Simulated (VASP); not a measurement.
The system is Be2C.

```
C Be
1.0
     0.00000    2.16500    2.16500
     2.16500    0.00000    2.16500
     2.16500    2.16500    0.00000
C Be
1 2
Direct
  0.00000 0.00000 0.00000
  0.75000 0.75000 0.75000
  0.25000 0.25000 0.25000
```

Base run:

- Program: VASP 6.6.1
- Functional: BLYP
- Potentials or basis: VASP PAW PBE potentials, release 64 (C, Be)
- Cutoff: 600 eV
- k mesh: 11 × 11 × 11
- Occupations: fermi-dirac, width 0.1 eV
- Spin: no spin polarisation

Its results: band gap on the k mesh 1.70 eV (least direct gap 4.25 eV); pressure 1.9 GPa.

Task: The run is repeated on the same cell with these changes: functional from BLYP to PBEsol; occupations from fermi-dirac, width 0.1 eV to gaussian, width 0.02 eV. What comes out?

Result: Band gap on the k mesh 1.16 eV (least direct gap 4.08 eV); pressure -2.1 GPa.

Caveats: the PAW data sets were made with another functional, which shifts forces and pressure a little; an odd mesh through Γ misses points on the zone boundary, where band edges can lie.

Wall-clock times with 3 atoms in the input: PBEsol single point, 9.4 s; BLYP single point, 15 s. They ran on one MPI rank of AMD EPYC 7R13 (Zen 3). Launch command: `mpirun -np 1 vasp_std > vasp.out`. This isn't a like-for-like benchmark. The hosts were shared with other jobs.
